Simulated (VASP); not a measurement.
A run of VASP 6.6.1 is set up as follows.

POSCAR

```
ZrTiCuF6
1.0
    0.0249030000      4.2277100000      4.3138570000
    4.2760880000     -0.0136340000      4.3523930000
    4.2790830000      4.2692420000     -0.0166290000
Ti F Zr Cu
1 6 1 1
Direct
    0.4846670000      0.5072090000      0.5037030000
    0.2472730000      0.2689580000      0.7524150000
    0.7459750000      0.7554650000      0.2487170000
    0.7449200000      0.2415640000      0.2214000000
    0.2402280000      0.7554390000      0.7480320000
    0.2337000000      0.7427180000      0.2609320000
    0.7785830000      0.2367750000      0.7674430000
    0.0127250000      0.0031780000      0.9855890000
    0.8242280000      0.7110250000      0.7377060000
```

Contents of INCAR.step1:

```
ALGO = Normal
EDIFF = 1E-4
ENCUT = 520
GGA = PE
ISMEAR = -1
LASPH = True
LCHARG = False
LREAL = False
LWAVE = True
NBANDS = 48
NELM = 100
PREC = Accurate
SIGMA = 0.1
```

The input INCAR.step2:

```
ALGO = Normal
EDIFF = 1E-6
ENCUT = 520
ISIF = 2
ISMEAR = -1
ISTART = 1
LASPH = True
LCHARG = False
LMIXTAU = True
LREAL = False
LWAVE = False
METAGGA = R2SCAN
NBANDS = 48
NELM = 100
PREC = Accurate
SIGMA = 0.1
```

The input KPOINTS:

```
Automatic mesh
0
Gamma
  4 4 4
  0 0.5 0.5
```

Potentials or basis: VASP PAW PBE potentials, release 64 (Ti_sv, F, Zr_sv, Cu).

Command:

```console
$ cat potpaw_PBE.64/Ti_sv/POTCAR potpaw_PBE.64/F/POTCAR potpaw_PBE.64/Zr_sv/POTCAR potpaw_PBE.64/Cu/POTCAR > POTCAR
$ cp INCAR.step1 INCAR
$ mpirun -np 1 vasp_std > vasp.out
$ cp INCAR.step2 INCAR
$ mpirun -np 1 vasp_std > vasp.out
```

**Question.** Predict the band gap on the k mesh.

**Answer.** Zero (an odd number of electrons rules out a gap without spin polarisation).

**Question.** What does it give for the pressure?

**Answer.** -6.3 GPa.

Forces on the atoms (eV/Å):
```
Ti  -0.424  0.043  0.592
F   -0.227  0.120 -0.606
F   -0.146  0.041  0.277
F    0.711  0.343  0.153
F   -0.174  0.201  0.185
F   -0.090 -0.036  0.261
F   -0.152 -2.091  0.037
Zr   0.284  1.635 -0.801
Cu   0.219 -0.257 -0.098
```

Caveat: the PAW data sets were made with another functional, which shifts forces and pressure a little; an odd number of electrons without spin polarisation forces a metal; a magnetic or distorted state may lie lower; semilocal functionals often make such compounds metallic where correlation or magnetic order opens a gap, which also shifts bond lengths. With open d or f shells a metallic result of r2SCAN can be an artefact of self-interaction; +U or a hybrid may open a gap.

Cost: the r2SCAN single point behind this (9 atoms in its input) needed 17 min on one MPI rank of Intel Xeon Platinum 8488C (Sapphire Rapids). The host was shared with other jobs.
